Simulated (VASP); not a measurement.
# NaF (P6_3/mmc) in VASP: further runs, part 2 of 2

VASP 6.6.1. The steps go on from the part before.

## 4. Single point, PBE (epitaxial xy strain +0.3%)

The input, INCAR:

```
SYSTEM = NaF
  ALGO = Normal
  EDIFF = 1E-7
  ENCUT = 520
  GGA = PE
  ISIF = 2
  ISMEAR = -1
  LASPH = .True.
  LCHARG = .False.
  LREAL = .False.
  LWAVE = .False.
  NBANDS = 22
  NELM = 100
  PREC = Accurate
  SIGMA = 0.02
```

The input, KPOINTS:

```
k-points
0
Gamma
  12 12 6
  0 0 0
```

The input, POSCAR:

```
NaF
1.0
    3.8816050879      0.0000000000      0.0000000000
   -1.9408025440      3.3615686136      0.0000000000
    0.0000000000      0.0000000000      4.5454176058
Na F
2 2
Direct
    0.3333333333      0.6666666667      0.2500000000
    0.6666666667      0.3333333333      0.7500000000
    0.6666666667      0.3333333333      0.2500000000
    0.3333333333      0.6666666667      0.7500000000
```

Potentials or basis: VASP PAW PBE potentials, release 64 (Na_pv, F).

On the command line:

```
$ cat potpaw_PBE.64/Na_pv/POTCAR potpaw_PBE.64/F/POTCAR > POTCAR
$ mpirun -np 1 vasp_std > vasp.out
```

OUTCAR:

```text
SYSTEM = NaF
   EDIFF = 1E-7
   ENCUT = 520
   GGA = PE
   ISIF = 2
   ISMEAR = -1
   LASPH = .True.
   LREAL = .False.
   NELM = 100
   PREC = Accurate

 ion  position               nearest neighbor table
   1  0.333  0.667  0.250-   3 2.24   3 2.24   3 2.24   4 2.27   4 2.27
   2  0.667  0.333  0.750-   4 2.24   4 2.24   4 2.24   3 2.27   3 2.27
   3  0.667  0.333  0.250-   1 2.24   1 2.24   1 2.24   2 2.27   2 2.27
   4  0.333  0.667  0.750-   2 2.24   2 2.24   2 2.24   1 2.27   1 2.27

  LATTYP: Found a hexagonal cell.
 ALAT       =     3.8816050879
 C/A-ratio  =     1.1710149546

  Lattice vectors:

 A1 = (   3.8816050879,   0.0000000000,   0.0000000000)
 A2 = (  -1.9408025440,   3.3615686136,   0.0000000000)
 A3 = (   0.0000000000,   0.0000000000,   4.5454176058)

Analysis of symmetry for initial positions (statically):
=====================================================================
 Subroutine PRICEL returns:
 Original cell was already a primitive cell.

 Routine SETGRP: Setting up the symmetry group for a
 hexagonal supercell.

 Subroutine GETGRP returns: Found 24 space group operations
 (whereof 12 operations were pure point group operations)
 out of a pool of 24 trial point group operations.

The static configuration has the point symmetry D_3d.
 The point group associated with its full space group is D_6h.

Analysis of symmetry for dynamics (positions and initial velocities):
=====================================================================
 Subroutine PRICEL returns:
 Original cell was already a primitive cell.

 Routine SETGRP: Setting up the symmetry group for a
 hexagonal supercell.

 Subroutine GETGRP returns: Found 24 space group operations
 (whereof 12 operations were pure point group operations)
 out of a pool of 24 trial point group operations.

The dynamic configuration has the point symmetry D_3d.
 The point group associated with its full space group is D_6h.

 Subroutine INISYM returns: Found 24 space group operations
[... 114 lines left out ...]
   EMIN   =  10.00;   EMAX   =-10.00  energy-range for DOS
   EFERMI =   0.00;   METHOD = LEGACY
   ISMEAR =    -1;   SIGMA  =   0.02  broadening in eV -4-tet -1-fermi 0-gaus
   EFERMI_NEDOS =   21; number of points for ismear=-14 and -15
   IALGO  =     38    algorithm
   IMIX   =      4    mixing-type and parameters
     AMIX     =   0.40;   BMIX     =  1.00
     AMIX_MAG =   1.60;   BMIX_MAG =  1.00
  volume/ion in A,a.u.               =      14.83       100.06
  Fermi-wavevector in a.u.,A,eV,Ry     =   1.274731  2.408892 22.108631  1.624939
  Thomas-Fermi vector in A             =   2.407482
   LORBIT       =      0    0 simple, 1 ext, 2 COOP (PROOUT), +10 PAW based schemes
   GGA     = PE    functional components
   LHFCALC =     F    Hartree Fock is set to
   AEXX    =    0.0000 exact exchange contribution
   IVDW    =     0    specifies the selected vdW correction
   LEPSILON=     F    determine dielectric tensor
   LRPA    =     F    only Hartree local field effects (RPA)
 non-spin polarized calculation
  energy-cutoff  :      520.00
  volume of cell :       59.31
 maximum number of plane-waves:      1614
 NGX is ok and might be reduce to    30

 number of electron      27.9999990 magnetization

 Free energy of the ion-electron system (eV)
  ---------------------------------------------------
  ext. energy  EPLUGINS =         0.00000000
  ---------------------------------------------------
  free energy    TOTEN  =       -16.96908146 eV

  energy without entropy =      -16.96908146  energy(sigma->0) =      -16.96908146

 E-fermi :  -2.3788     XC(G=0):  -8.1282

 val. band max:       -2.8142134283   @ k =   0.0000   0.0000   0.0000
 cond. band min:       2.8454125228   @ k =   0.0000   0.0000   0.0000
 fundamental gap:      5.6596259511
 Fermi energy:        -2.3787978148

 k-point     1 :       0.0000    0.0000    0.0000
  band No.  band energies     occupation
      1     -21.9296      2.00000
      2     -21.9181      2.00000
      3     -21.8748      2.00000
      4     -21.8748      2.00000
      5     -21.8245      2.00000
      6     -21.8245      2.00000
[... 589 lines left out ...]
     21      13.6275      0.00000
     22      13.7335      0.00000

 [... further k-points ...]
[... 5 lines left out ...]
  --------------------------------------------------------------------------------------
  -------------------------------------------------------------------------------------
  Total        0.7055300      0.7055300      1.0791814     -0.0000000      0.0000000      0.0000000
  in kB       19.0589477     19.0589477     29.1526427     -0.0000000      0.0000000      0.0000000
  external PRESSURE =      22.4235127 kB  Pullay stress =       0.0000000 kB

 VOLUME and BASIS-vectors are now :
 -----------------------------------------------------------------------------
  energy-cutoff  :      520.00
  volume of cell :       59.31
      direct lattice vectors                 reciprocal lattice vectors
     3.881605088  0.000000000  0.000000000     0.257625384  0.148740085  0.000000000
    -1.940802544  3.361568614  0.000000000     0.000000000  0.297480169  0.000000000
     0.000000000  0.000000000  4.545417606     0.000000000  0.000000000  0.220001788

 POSITION                                       TOTAL-FORCE (eV/Angst)
 -----------------------------------------------------------------------------------
     -0.00000      2.24105      1.13635         0.000000     -0.000000      0.000000
      1.94080      1.12052      3.40906        -0.000000      0.000000      0.000000
      1.94080      1.12052      1.13635         0.000000     -0.000000      0.000000
     -0.00000      2.24105      3.40906        -0.000000      0.000000      0.000000
 -----------------------------------------------------------------------------------
    total drift:                               -0.000000      0.000000     -0.000000

  FREE ENERGIE OF THE ION-ELECTRON SYSTEM (eV)
  ---------------------------------------------------
  free  energy   TOTEN  =       -16.9690814582 eV

  energy  without entropy=      -16.9690814582  energy(sigma->0) =      -16.96908146
```

OSZICAR:

```text
N       E                     dE             d eps       ncg     rms          rms(c)
DAV:   1     0.313192470456E+03    0.31319E+03   -0.15361E+04  3364   0.153E+03
DAV:   2     0.889288452032E+01   -0.30430E+03   -0.28654E+03  3618   0.442E+02
DAV:   3    -0.186362569013E+02   -0.27529E+02   -0.27388E+02  4124   0.132E+02
DAV:   4    -0.191835429383E+02   -0.54729E+00   -0.54716E+00  3548   0.210E+01
DAV:   5    -0.191942671324E+02   -0.10724E-01   -0.10724E-01  3914   0.273E+00    0.823E+00
DAV:   6    -0.169946550865E+02    0.21996E+01   -0.84922E+00  4890   0.201E+01    0.277E+00
DAV:   7    -0.169553945895E+02    0.39260E-01   -0.89175E-02  3498   0.264E+00    0.165E+00
DAV:   8    -0.169633357033E+02   -0.79411E-02   -0.72519E-02  3396   0.410E+00    0.255E-01
DAV:   9    -0.169689728848E+02   -0.56372E-02   -0.15806E-02  3586   0.897E-01    0.191E-01
DAV:  10    -0.169690500271E+02   -0.77142E-04   -0.35702E-03  4200   0.661E-01    0.245E-02
DAV:  11    -0.169690676463E+02   -0.17619E-04   -0.11254E-04  3824   0.970E-02    0.809E-03
DAV:  12    -0.169690814014E+02   -0.13755E-04   -0.24932E-05  3446   0.395E-02    0.422E-03
DAV:  13    -0.169690814736E+02   -0.72172E-07   -0.31409E-06  3538   0.244E-02    0.202E-03
DAV:  14    -0.169690814582E+02    0.15402E-07   -0.57160E-07  3462   0.678E-03
   1 F= -.16969081E+02 E0= -.16969081E+02  d E =-.192511E-11
```

stdout:

```text
POSCAR found type information on POSCAR NaF
 POSCAR found :  2 types and       4 ions
 scaLAPACK will be used
 LDA part: xc-table for (Slater+PW92), standard interpolation
 POSCAR, INCAR and KPOINTS ok, starting setup
 FFT: planning ... GRIDC
 FFT: planning ... GRID_SOFT
 FFT: planning ... GRID
 WAVECAR not read
 entering main loop
```

It took 40 s on 1 thread of Intel Xeon 6975P-C (Granite Rapids), shared host; peak memory 0.22 GiB.

What came out:

```yaml
Free_energy: -16.9691 eV
Pressure: 2.2 GPa
Band_gap_on_the_k_mesh: 5.66 eV
```

Levels at points of the mesh, in eV from the valence-band top:
| k point | band 12 | band 13 | band 14 | band 15 | band 16 | band 17 |
| --- | --- | --- | --- | --- | --- | --- |
| (0.00, 0.00, 0.00) | -0.29 | -0.29 | 0.00 | 5.66 | 12.85 | 12.99 |
| (0.50, 0.00, 0.00) | -0.61 | -0.36 | -0.17 | 8.80 | 10.36 | 12.93 |
| (0.00, 0.00, 0.50) | -0.45 | -0.45 | -0.45 | 7.96 | 7.96 | 16.37 |
| (0.50, 0.00, 0.50) | -0.48 | -0.26 | -0.26 | 9.87 | 9.87 | 12.41 |

Caveat: the cell differs from its parent crystal (epitaxial xy strain +0.3%). A k mesh can miss the band edges.

## 5. The runs side by side

| level | k mesh | smearing | grid for exact exchange (PRECFOCK) | share of exact exchange | screening parameter | gap on the mesh (eV) | pressure (GPa) |
| --- | --- | --- | --- | --- | --- | --- | --- |
| r2SCAN | 12 × 12 × 6 | gaussian 0.01 eV | - | - | - | 6.33 | -0.7 |
| HSE06 | 6 × 6 × 4 | gaussian 0.01 eV | Normal | 0.25 | 0.2079 1/Å | 7.70 | 0.9 |
| PBE | 12 × 12 × 6 | fermi-dirac 0.02 eV | - | - | - | 5.66 | 2.2 |

Alike in all rows: task single point; potentials or basis VASP PAW PBE potentials, release 64 (Na_pv, F); no spin polarisation; cell as given; cutoff (eV) 520.

Caveats: the PAW data sets were made with another functional, which shifts forces and pressure a little (at least some runs).

Absolute energies hang on the potentials; compare differences alone.
